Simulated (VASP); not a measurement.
Here is a VASP 6.6.1 calculation.

File INCAR:

```
  PREC = Accurate
  ENCUT = 520
  EDIFF = 1E-7
  ISMEAR = 0
  SIGMA = 0.01
  LREAL = False
  LASPH = True
  NELM = 100
  ALGO = Normal
  ISIF = 2
  LWAVE = False
  LCHARG = False
  GGA = CA
  IBRION = 2
  NSW = 50
  EDIFFG = -0.002
```

File KPOINTS:

```
regular mesh
0
Gamma
  8 8 6
```

Contents of POSCAR:

```
AlN
1.0
    3.1042169284      0.0000000000      0.0000000000
   -1.5521084642      2.6883307189      0.0000000000
    0.0000000000      0.0000000000      4.9679684501
Al N
2 2
Direct
    0.3333333333      0.6666666667     -0.0009923830
    0.6666666667      0.3333333333      0.4990076170
    0.3333333333      0.6666666667      0.3809923830
    0.6666666667      0.3333333333      0.8809923830
```

Potentials or basis: VASP PAW LDA potentials, release 64 (Al, N).

Launch:

```console
$ cat potpaw_LDA.64/Al/POTCAR potpaw_LDA.64/N/POTCAR > POTCAR
$ mpirun -np 1 vasp_std > vasp.out
```

Task: Predict the energy gained by relaxing.

Result: 0.0 meV/atom.

Task: Predict the band gap on the k mesh.

Result: 4.29 eV.

Stress tensor (GPa, compression positive):
```
-2.57  0.00  0.00
 0.00 -2.57  0.00
 0.00  0.00 -2.30
```

A k mesh can miss the band edges. As with any semilocal functional, this LDA gap is likely too small.

Run time: the LDA relaxation behind this (4 atoms in its input) needed 17 s of wall time on one MPI rank of Intel Xeon 8481C. The host was shared, so the time is rough.
